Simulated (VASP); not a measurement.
# Ga15As16H (a cell with a defect) (V_Ga-H) in VASP: notebook

Runs on Ga15As16H (a cell with a defect) (V_Ga-H). Level: LDA. Tasks: single point.

Everything below comes from runs of VASP 6.6.1. Logs are shortened: lines on timing, memory, paths and dates and some standing lists are left out, and cuts for length are marked.

### 1 The cell of the first run

The cell holds a defect, 32 atoms: a = 9.812 Å, b = 9.812 Å, c = 9.812 Å, α = 109.47°, β = 109.47°, γ = 109.47°.

### 2 Single point, LDA, collinear spin

The input, INCAR:

```
PREC = Accurate
ENCUT = 400
EDIFF = 1E-6
ISMEAR = -1
SIGMA = 0.01
LREAL = Auto
LASPH = T
NELM = 200
ALGO = Normal
ISIF = 2
LWAVE = F
LCHARG = F
ISPIN = 2
MAGMOM = 0 0 0 0.01 0.01 0.01 0.01 0.01 0 0 0.01 0 0.01 0 0 0 0 0.04 0.01 0.19 0.05 0.01 0.04 0 0.01 0.06 0.03 0.02 0 0.01 0 0
LORBIT = 11
NUPDOWN = 1.0
NELECT = 277.0
NBANDS = 164
GGA_COMPAT = F
```

The input, KPOINTS:

```
Automatic mesh
0
Gamma
  1 1 1
  0.25 0.25 0.25
```

The input, POSCAR:

```
Ga15As16H
1.0
   -5.6649742041      5.6649742041     -5.6649742041
    5.6649742041      5.6649742041      5.6649742041
    5.6649742041     -5.6649742041     -5.6649742041
Ga As H
15 16 1
Direct
    0.0159935793      0.0113783704      0.0088131750
    0.0035187283      0.2515516343      0.7577247386
   -0.0004218985      0.5079034765      0.4998277118
    0.0090302933      0.7566471899      0.2528298302
    0.2563056223      0.0036657483      0.7472892040
    0.2537965241      0.4869076339      0.2491186669
    0.2497089027      0.7483910728     -0.0001028222
    0.4997421621     -0.0012176653      0.5000259433
    0.4897795926      0.2496744616      0.2485455653
    0.5072106149      0.5023445430     -0.0086070642
    0.5040927122      0.7376076435      0.7502488754
    0.7454713679     -0.0064175827      0.2419494895
    0.7497765037      0.2485587920      0.0002423382
    0.7418320057      0.5010157359      0.7515213552
    0.7512505017      0.7505769121      0.5001276061
    0.0042517746     -0.0006489731      0.7495026260
   -0.0201922174      0.2509027727      0.4997783285
    0.0053972988      0.4999751721      0.2491690288
   -0.0000706802      0.7500069008     -0.0026248896
    0.2561223670      0.0120448244      0.5002664229
    0.2510823722      0.2455071780      0.2768773312
    0.2576982761      0.5009302542      0.0028552100
    0.2559792368      0.7506023177      0.7507527246
    0.5003275603      0.0000023688      0.2486559329
    0.5024802779      0.2524809445      0.0028618279
    0.4752498870      0.4691201349      0.7239128505
    0.4998450186      0.7460993116      0.4998034774
    0.7546628515     -0.0021251095     -0.0030926047
    0.7518010883      0.2511454871      0.7513948901
    0.7476069369      0.4994854414      0.4999120209
    0.7546843950      0.7498606950      0.2505884521
    0.1350390333      0.2534356527      0.4997707402
```

Potentials or basis: VASP PAW LDA potentials, release 64 (Ga_d, As, H).

On the command line:

```console
$ cat potpaw_LDA.64/Ga_d/POTCAR potpaw_LDA.64/As/POTCAR potpaw_LDA.64/H/POTCAR > POTCAR
$ mpirun -np 1 vasp_std > vasp.out
```

OUTCAR:

```text
PREC = Accurate
   ENCUT = 400
   EDIFF = 1E-6
   ISMEAR = -1
   LREAL = Auto
   LASPH = T
   NELM = 200
   ISIF = 2
   ISPIN = 2
   LORBIT = 11
   NUPDOWN = 1.0
   NELECT = 277.0

 ion  position               nearest neighbor table
   1  0.016  0.011  0.009-  21 2.43  16 2.47  19 2.48  28 2.48
   2  0.004  0.252  0.758-  29 2.45  22 2.45  16 2.45  17 2.46
   3  1.000  0.508  0.500-  30 2.45  18 2.46  23 2.46  17 2.46
   4  0.009  0.757  0.253-  20 2.45  19 2.46  31 2.47  18 2.49
   5  0.256  0.004  0.747-  20 2.45  25 2.46  16 2.47  23 2.49
   6  0.254  0.487  0.249-  21 2.47  27 2.47  22 2.48  18 2.48
[... 11 lines left out ...]
  18  0.005  0.500  0.249-   3 2.46  13 2.47   6 2.48   4 2.49
  19  1.000  0.750  0.997-   7 2.45   4 2.46  14 2.46   1 2.48
  20  0.256  0.012  0.500-   8 2.44   5 2.45   4 2.45
  21  0.251  0.246  0.277-   1 2.43   9 2.44   6 2.47
  22  0.258  0.501  0.003-   2 2.45   7 2.46   6 2.48  10 2.48
  23  0.256  0.751  0.751-   3 2.46   7 2.47  11 2.48   5 2.49
  24  0.500  0.000  0.249-  12 2.45   7 2.46   8 2.47   9 2.49
  25  0.502  0.252  0.003-  13 2.45   5 2.46   9 2.46  10 2.48
  26  0.475  0.469  0.724-  10 2.43  14 2.44  11 2.47
  27  0.500  0.746  0.500-  15 2.45  11 2.47   6 2.47   8 2.48
  28  0.755  0.998  0.997-  12 2.45  13 2.47  11 2.48   1 2.48
  29  0.752  0.251  0.751-   2 2.45  13 2.46   8 2.47  14 2.49
  30  0.748  0.499  0.500-   3 2.45  15 2.45   9 2.48  14 2.48
  31  0.755  0.750  0.251-  12 2.45  15 2.46   4 2.47  10 2.47
  32  0.135  0.253  0.500-  17 1.52

  LATTYP: Found a body centered cubic cell.
 ALAT       =    11.3299484082

  Lattice vectors:

 A1 = (  -5.6649742041,   5.6649742041,  -5.6649742041)
 A2 = (   5.6649742041,   5.6649742041,   5.6649742041)
 A3 = (   5.6649742041,  -5.6649742041,  -5.6649742041)

Analysis of symmetry for initial positions (statically):
=====================================================================
 Subroutine PRICEL returns:
 Original cell was already a primitive cell.

 Routine SETGRP: Setting up the symmetry group for a
 body centered cubic supercell.

 Subroutine GETGRP returns: Found  1 space group operations
 (whereof  1 operations were pure point group operations)
 out of a pool of 48 trial point group operations.

The static configuration has the point symmetry C_1 .

Analysis of symmetry for dynamics (positions and initial velocities):
=====================================================================
 Subroutine PRICEL returns:
 Original cell was already a primitive cell.

[... 199 lines left out ...]
  ext. energy  EPLUGINS =         0.00000000
  ---------------------------------------------------
  free energy    TOTEN  =      -145.15696897 eV

  energy without entropy =     -145.15513815  energy(sigma->0) =     -145.15605356

 E-fermi :   3.4509     XC(G=0):  -9.7841

 val. band max:        3.4111438311   @ k =   0.2500   0.2500   0.2500
 cond. band min:       3.4907374479   @ k =   0.2500   0.2500   0.2500
 fundamental gap:      0.0795936168
 Fermi energy:         3.6305899509

 spin component 1

 k-point     1 :       0.2500    0.2500    0.2500
  band No.  band energies     occupation
      1     -11.5656      1.00000
      2     -11.5342      1.00000
      3     -11.5288      1.00000
      4     -11.5249      1.00000
      5     -11.5215      1.00000
      6     -11.5176      1.00000
[... 142 lines left out ...]
    149       5.6394      0.00000
    150       5.6535      0.00000
 Fermi energy:         3.4509406395

 spin component 2

 k-point     1 :       0.2500    0.2500    0.2500
  band No.  band energies     occupation
      1     -11.5636      1.00000
      2     -11.5314      1.00000
      3     -11.5266      1.00000
      4     -11.5239      1.00000
      5     -11.5201      1.00000
      6     -11.5163      1.00000
[... 142 lines left out ...]
    149       5.6534      0.00000
    150       5.6711      0.00000
 [bands above 150 left out]

------------------------ aborting loop because EDIFF is reached ----------------------------------------

  FORCE on cell =-STRESS in cart. coord.  units (eV):
  Direction    XX          YY          ZZ          XY          YZ          ZX
  --------------------------------------------------------------------------------------
  -------------------------------------------------------------------------------------
  Total       -1.7184535     -3.8461821     -1.5465021     -1.5264968     -1.3775853     -1.2037513
  in kB       -3.7861216     -8.4739641     -3.4072759     -3.3632000     -3.0351158     -2.6521222
  external PRESSURE =      -5.2224539 kB  Pullay stress =       0.0000000 kB

 VOLUME and BASIS-vectors are now :
 -----------------------------------------------------------------------------
  energy-cutoff  :      400.00
  volume of cell :      727.20
      direct lattice vectors                 reciprocal lattice vectors
    -5.664974204  5.664974204 -5.664974204     0.000000000  0.088261655 -0.088261655
     5.664974204  5.664974204  5.664974204     0.088261655  0.088261655  0.000000000
     5.664974204 -5.664974204 -5.664974204     0.088261655  0.000000000 -0.088261655

 POSITION                                       TOTAL-FORCE (eV/Angst)
 -----------------------------------------------------------------------------------
      0.02378      0.10513     -0.07607        -0.007284     -0.044852      0.012121
      5.69759     -2.84752     -2.88739        -0.000853     -0.002459      0.029228
      0.04619      5.70833     -5.61684        -0.006815     -0.027217     -0.008434
      5.66750      2.90527      2.80296         0.017676      0.011231     -0.017597
      2.80218     -2.76064     -5.66457        -0.016851      0.011230      0.021298
      2.73182      2.78482     -0.09068         0.054361      0.003635      0.008954
[... 24 lines left out ...]
      1.39225      7.10363     -1.44690        -0.006052      0.007776      0.012509
      3.50190     -0.63049     -2.16047        -0.100361      0.112607     -0.097840
 -----------------------------------------------------------------------------------
    total drift:                               -0.043344      0.023719     -0.062908

  FREE ENERGIE OF THE ION-ELECTRON SYSTEM (eV)
  ---------------------------------------------------
  free  energy   TOTEN  =      -145.1569689693 eV

  energy  without entropy=     -145.1551381535  energy(sigma->0) =     -145.15605356

 total charge

# of ion       s       p       d       tot
------------------------------------------
    1        0.892   0.802   9.993  11.686
    2        0.883   0.822   9.994  11.698
    3        0.883   0.819   9.993  11.695
    4        0.889   0.797   9.991  11.677
    5        0.889   0.799   9.991  11.679
    6        0.892   0.785   9.990  11.668
[... 24 lines left out ...]
   31        1.209   1.616   0.029   2.854
   32        0.508   0.021   0.000   0.530
--------------------------------------------------
tot         33.319  37.612 150.355 221.286

 magnetization (x)

# of ion       s       p       d       tot
------------------------------------------
    1       -0.001   0.000   0.001   0.001
    2       -0.000   0.000   0.000   0.000
    3       -0.000   0.001   0.002   0.002
    4        0.000   0.012   0.004   0.016
    5        0.000   0.011   0.004   0.016
    6        0.000   0.014   0.002   0.017
[... 24 lines left out ...]
   31        0.000   0.005   0.000   0.005
   32       -0.000   0.000   0.000  -0.000
--------------------------------------------------
tot          0.028   0.511   0.031   0.571
```

OSZICAR:

```text
N       E                     dE             d eps       ncg     rms          rms(c)
DAV:   1     0.295185783541E+04    0.29519E+04   -0.97073E+04   664   0.200E+03
DAV:   2     0.455378015636E+03   -0.24965E+04   -0.24375E+04   720   0.569E+02
DAV:   3    -0.815547923423E+02   -0.53693E+03   -0.49977E+03   768   0.195E+02
DAV:   4    -0.146343283975E+03   -0.64788E+02   -0.63135E+02   832   0.613E+01
DAV:   5    -0.149020748884E+03   -0.26775E+01   -0.26614E+01   784   0.144E+01    0.129E+01
DAV:   6    -0.145876040040E+03    0.31447E+01   -0.54780E+00   944   0.131E+01    0.714E+00
DAV:   7    -0.145175517213E+03    0.70052E+00   -0.34274E+00   728   0.556E+00    0.169E+00
DAV:   8    -0.145153494219E+03    0.22023E-01   -0.49838E-01   720   0.629E+00    0.909E-01
DAV:   9    -0.145157649090E+03   -0.41549E-02   -0.12188E-01   784   0.158E+00    0.379E-01
DAV:  10    -0.145156263136E+03    0.13860E-02   -0.21109E-02   824   0.114E+00    0.213E-01
DAV:  11    -0.145156834168E+03   -0.57103E-03   -0.60046E-03   768   0.581E-01    0.126E-01
DAV:  12    -0.145156891380E+03   -0.57212E-04   -0.19963E-03   848   0.290E-01    0.728E-02
DAV:  13    -0.145156940622E+03   -0.49242E-04   -0.54538E-04   712   0.237E-01    0.350E-02
DAV:  14    -0.145156966928E+03   -0.26306E-04   -0.21678E-04   944   0.973E-02    0.133E-02
DAV:  15    -0.145156968741E+03   -0.18130E-05   -0.61592E-05   760   0.428E-02    0.866E-03
DAV:  16    -0.145156968829E+03   -0.88519E-07   -0.14464E-05   752   0.363E-02    0.517E-03
DAV:  17    -0.145156968969E+03   -0.14010E-06   -0.75531E-06   624   0.161E-02
   1 F= -.14515697E+03 E0= -.14515605E+03  d E =-.183082E-02  mag=     1.0000
```

It took 2.8 min on 1 thread of Intel Xeon 6975P-C (Granite Rapids), shared host; peak memory 0.52 GiB.

What came out:

| Item | Value |
| --- | --- |
| Free energy | -145.1570 eV |
| Largest force | 0.294 eV/Å |
| Net moment | 1.00 μB per cell |
| Site moments | Ga +0.00, +0.02, +0.01; As +0.00, +0.01, +0.04, +0.18, +0.05, +0.03, +0.06, +0.02; H -0.00 μB |
| Valence electrons inside the program's atomic spheres | Ga 11.69, 11.70, 11.68, 11.67; As 2.85, 2.90, 2.84, 2.79, 2.81, 2.80; H 0.53 |

Forces in eV/Å, atoms in the order of the input:
```
Ga  -0.007 -0.045  0.012
Ga  -0.001 -0.002  0.029
Ga  -0.007 -0.027 -0.008
Ga   0.018  0.011 -0.018
Ga  -0.017  0.011  0.021
Ga   0.054  0.004  0.009
Ga  -0.003  0.013  0.001
Ga   0.027 -0.022  0.031
Ga   0.001 -0.003 -0.039
Ga   0.009 -0.048 -0.003
Ga   0.005  0.007  0.046
Ga   0.034 -0.004  0.003
Ga  -0.002  0.013 -0.002
Ga  -0.036  0.002  0.005
Ga  -0.001 -0.020  0.002
As   0.017  0.007 -0.005
As   0.174 -0.168  0.169
As  -0.017 -0.024  0.003
As   0.013  0.003 -0.025
As  -0.103 -0.091 -0.103
As  -0.133  0.149  0.125
As  -0.015 -0.005  0.016
As   0.003 -0.027 -0.017
As  -0.015 -0.010  0.008
As  -0.021  0.006  0.013
As   0.125  0.144 -0.129
As  -0.037  0.004 -0.039
As   0.017 -0.007 -0.012
As   0.012 -0.009 -0.015
As   0.012  0.017  0.010
As  -0.006  0.008  0.013
H   -0.100  0.113 -0.098
```

Caveat: the k points lie up to 0.78 Å⁻¹ apart; the cell carries a net charge on a neutralising background, which shifts energy and pressure; the cell is charged against a uniform background, so pressure and absolute levels hang on convention; the total moment is fixed, so each spin has its own Fermi level.

### 3 Single point, LDA, collinear spin

The input, INCAR:

```
PREC     = Accurate       # precision mode
ENCUT    = 400            # plane-wave cutoff, eV
EDIFF    = 1E-6           # SCF threshold, eV
ISMEAR   = -1             # smearing method
SIGMA    = 0.01           # smearing width, eV
LREAL    = Auto         
LASPH    = T              # aspherical terms in the spheres
NELM     = 200            # most SCF steps
ALGO     = Normal         # electronic algorithm
ISIF     = 2              # what is computed and relaxed
LWAVE    = F              # write WAVECAR
LCHARG   = F              # write CHGCAR
ISPIN    = 2              # spin polarisation
MAGMOM   = 0.02 0 0 0.02 0.02 0.02 0.01 0.01 0.01 0.02 0.02 0 0.01 0.01 0.01 0.04 0.01 0.04 0.03 0.2 0.2 0.04 0.04 0.01 0.03 0.2 0.03 0.04 0.01 0.01 0.04 0 # initial moments
LORBIT   = 11             # projections on sites
NUPDOWN  = 2.0            # fixed moment
NBANDS   = 164            # bands
GGA_COMPAT= F
```

KPOINTS is that of step 2.

The input, POSCAR:

```
Ga15As16H
1.0
   -5.6649742041      5.6649742041     -5.6649742041
    5.6649742041      5.6649742041      5.6649742041
    5.6649742041     -5.6649742041     -5.6649742041
Ga As H
15 16 1
Direct
    0.0088238513      0.0037403997      0.0076586292
    0.0011042216      0.2485958395      0.7575458941
    0.0011881490      0.5057081094      0.5003954910
    0.0087927933      0.7558304970      0.2554688689
    0.2537937178      0.0008383658      0.7451233264
    0.2535329555      0.4931822676      0.2524788077
    0.2499214779      0.7483687668      0.0001445998
    0.4962089899     -0.0008372250      0.5003707995
    0.4961670295      0.2484829088      0.2509918896
    0.5013310962      0.4965006450     -0.0069754933
    0.5014465174      0.7411804394      0.7483616096
    0.7443500902     -0.0083862440      0.2433476459
    0.7501564093      0.2486682434      0.0007082256
    0.7456619289      0.4979078401      0.7496997370
    0.7501787176      0.7490599249      0.5004884232
    0.0041597574     -0.0017093893      0.7511704548
   -0.0192117700      0.2487354745      0.5005461677
    0.0039277349      0.4993210043      0.2500615557
    0.0003027991      0.7483041966      0.0000611558
    0.2544155476      0.0172280158      0.5001852699
    0.2544079017      0.2483904434      0.2691277910
    0.2542205847      0.4989327556      0.0015523218
    0.2542838402      0.7497735446      0.7507262688
    0.4999467193     -0.0019745115      0.2498615661
    0.5006460387      0.2487106706      0.0007596393
    0.4859342233      0.4800274935      0.7318524463
    0.5004625717      0.7487569354      0.5003795130
    0.7532110953     -0.0021627674     -0.0008244145
    0.7502407669      0.2485392452      0.7509135913
    0.7502543522      0.4992346554      0.5003019824
    0.7532312885      0.7474080069      0.2496345940
    0.1349794484      0.2486657386      0.5006685547
```

Potentials or basis: VASP PAW LDA potentials, release 64 (Ga_d, As, H).

On the command line:

```console
$ cat potpaw_LDA.64/Ga_d/POTCAR potpaw_LDA.64/As/POTCAR potpaw_LDA.64/H/POTCAR > POTCAR
$ mpirun -np 1 vasp_std > vasp.out
```

Run time: 2.9 min. Hardware: 1 thread of Intel Xeon 6975P-C (Granite Rapids), shared host; peak memory 0.52 GiB.

The run converged. Its results:

```yaml
Free_energy: -148.6325 eV
Pressure: -2.4 GPa
Largest_force: 0.300 eV/Å
Net_moment: 2.00 μB per cell
Site_moments: Ga +0.02, +0.00, +0.01; As +0.04, +0.03, +0.19, +0.01; H -0.00 μB
Valence_electrons_inside_the_program's_atomic_spheres: Ga 11.67, 11.69, 11.68; As 2.83, 2.89, 2.84, 2.77, 2.85; H 0.53
```

Forces on the atoms (eV/Å):
```
Ga   0.002 -0.025  0.003
Ga   0.004 -0.007  0.028
Ga   0.014 -0.030  0.012
Ga   0.004 -0.003  0.026
Ga   0.028 -0.001  0.001
Ga   0.031 -0.001  0.001
Ga   0.014  0.004 -0.003
Ga   0.010  0.015  0.017
Ga   0.016 -0.012 -0.014
Ga  -0.001 -0.026 -0.005
Ga   0.002  0.006  0.035
Ga   0.026 -0.013  0.009
Ga  -0.006  0.001  0.014
Ga  -0.012 -0.011  0.020
Ga  -0.007 -0.016 -0.003
As   0.004  0.013  0.019
As   0.165 -0.182  0.173
As  -0.013 -0.007 -0.021
As   0.010  0.021 -0.023
As  -0.126 -0.103 -0.128
As  -0.132  0.130  0.108
As  -0.010  0.005  0.015
As  -0.018 -0.015 -0.010
As  -0.016 -0.009  0.008
As  -0.021  0.020  0.016
As   0.102  0.127 -0.133
As  -0.019 -0.015 -0.028
As   0.019  0.006 -0.016
As   0.010 -0.009 -0.022
As   0.001  0.012 -0.005
As   0.020  0.022  0.005
H   -0.101  0.104 -0.101
```

Stress tensor (GPa, compression positive):
```
-2.35 -0.34  0.34
-0.34 -2.35 -0.34
 0.34 -0.34 -2.36
```

Caveat: the k points lie up to 0.78 Å⁻¹ apart; the total moment is fixed, so each spin has its own Fermi level.
